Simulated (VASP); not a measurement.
Crystal: Fe2O3.

```xyz
10
Lattice="2.5190 1.4543 4.5907 -2.5190 1.4543 4.5907 0.0000 -2.9087 4.5907" Properties=species:S:1:pos:R:3 pbc="T T T"
Fe    0.0000    0.0000    4.8932
Fe    0.0000    0.0000    1.9928
Fe    0.0000    0.0000    8.8788
Fe    0.0000    0.0000   11.7792
O    -0.9779    1.4543    8.0337
O    -0.7706   -1.5740    8.0337
O     1.7484    0.1197    8.0337
O     0.9779   -1.4543    5.7383
O     0.7706    1.5740    5.7383
O    -1.7484   -0.1197    5.7383
```

Base run:

```yaml
Program: VASP 6.6.1
Functional: PBE
Potentials_or_basis: VASP PAW PBE potentials, release 64 (Fe, O)
Cutoff: 520 eV
k_mesh: 5 × 5 × 5
Occupations: fermi-dirac, width 0.05 eV
Spin: no spin polarisation
Hubbard_terms: Fe d U = 4.0 eV
```

Its results: band gap on the k mesh 0.02 eV (least direct gap 0.08 eV); pressure -21.8 GPa; largest force 0.675 eV/Å.

Task: The run is repeated on the same cell with these changes: functional from PBE to r2SCAN; hubbard terms from Fe d U = 4.0 eV to none. What comes out?

Result: Band gap on the k mesh zero (bands 34 and 35 overlap by 0.35 eV); pressure -32.9 GPa; largest force 0.691 eV/Å.

Several settings changed at once.

Caveats: the cell stands under tension; an odd mesh through Γ misses points on the zone boundary, where band edges can lie (at least some runs); the PAW data sets were made with another functional, which shifts forces and pressure a little (at least some runs); the run has no spin polarisation (at least some runs); semilocal functionals often make such compounds metallic where correlation or magnetic order opens a gap, which also shifts bond lengths (at least some runs).

Wall times with 10 atoms in the input: PBE+U single point, 4.2 min; r2SCAN single point, 9.9 min. They ran on one MPI rank of Intel Xeon 8259CL. Launch command: `mpirun -np 1 vasp_std > vasp.out`. Each time covers all that its run computed. The hosts were shared with other jobs, which can slow a run.
